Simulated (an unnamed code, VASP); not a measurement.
# Si2Ge2Ir: VASP beside the unnamed code

INCAR

```
SYSTEM = Si2Ge2Ir
PREC = Accurate
ENCUT = 500
EDIFF = 1E-7
ISMEAR = 0
SIGMA = 0.2
LREAL = .FALSE.
LASPH = .TRUE.
NELM = 120
ALGO = Normal
ISIF = 3
LWAVE = .FALSE.
LCHARG = .FALSE.
GGA = PE
IBRION = 2
NSW = 36
EDIFFG = -0.08
GGA_COMPAT = .FALSE.
NELMIN = 4
```

File KPOINTS:

```
regular mesh
0
G
  5 5 2
  0 0 0
```

Contents of POSCAR:

```
Si2Ge2Ir
1.0
    3.5250261700      0.0000000000      0.0000000000
   -1.7625130800      3.0527622100      0.0000000000
    0.0000000000      0.0000000000      7.5344182500
Si Ge Ir
2 2 1
Direct
    0.0000000000      0.0000000000      0.1961945300
    0.0000000000      0.0000000000      0.8038054700
    0.6666666700      0.3333333300      0.2767476900
    0.6666666700      0.3333333300      0.7232523100
    0.3333333300      0.6666666700      0.0000000000
```

Input for the unnamed code:

```yaml
crystal:
  lattice:
    - [3.52502617, 0.0, 0.0]
    - [-1.76251308, 3.05276221, 0.0]
    - [0.0, 0.0, 7.53441825]
  atoms:
    - { symbol: Si, position: [0.0, 0.0, 0.19619453] }
    - { symbol: Si, position: [0.0, 0.0, 0.80380547] }
    - { symbol: Ge, position: [0.66666667, 0.33333333, 0.27674769] }
    - { symbol: Ge, position: [0.66666667, 0.33333333, 0.72325231] }
    - { symbol: Ir, position: [0.33333333, 0.66666667, 0.0] }
basis:
  ecutwfc: 420
kpoints:
  mp_grid: { grid: [5, 5, 2] }
hamiltonian:
  xc: pbe
scf:
  occupations: { method: gaussian, width: 0.2 }
  lower_state_search: "off"
output:
  forces: true
  stress: true
  eigenvalues: true
relax:
  adjacent_minimum: "off"
  f_tol: 0.08
  max_steps: 16
  cell: { stress_tol: 0.8 }
```

Alike in both runs: task relaxation of cell and atoms; functional PBE; k mesh 5 × 5 × 2; occupations gaussian, width 0.2 eV; no spin polarisation.

|  | VASP | unnamed code |
| --- | --- | --- |
| version | VASP 6.6.1 | unnamed code |
| potentials or method | VASP PAW PBE potentials, release 64 (Si, Ge_d, Ir), cutoff 500 eV | scalar-relativistic, plane waves, PAW |
| valence electrons in the cell | 45 | 53 |

The unnamed code gave:

| Item | Value |
| --- | --- |
| gap on the k mesh at the Fermi level, each at its own relaxed structure (eV) | none |
| relaxed volume (Å³/atom) | 18.79 |
| relaxed cell length with the largest relative difference (Å) | 8.212 |

Task: Which values does VASP return?

Result: gap on the k mesh at the Fermi level, each at its own relaxed structure (eV): none; relaxed volume (Å³/atom): 18.80; relaxed cell length with the largest relative difference (Å): 8.269.

A gap of «none» marks a metal or a gap that the smearing closes. VASP's potentials hold 45 valence electrons a cell and the unnamed code's 53, so a difference there can come from the potentials and not from the codes.

The k mesh is coarse, so the values compare programs but aren't converged. Neither program's run includes spin-orbit coupling. Noted on VASP's run: the volume moved by over 15 %.

Cost of the runs:

- unnamed code: 33 s of wall time on 1 thread of an Intel Xeon Platinum 8375C (Ice Lake), started by `dft run input.yaml --threads 1 --pin off --max-ram 2560MiB --backend cpu --events-out ev --progress --plain --runs-dir out`.

Each run was timed once on a host shared with other jobs, which can slow it. The unnamed code's time covers its whole relaxation, of 11 steps. The unnamed code was a development build.
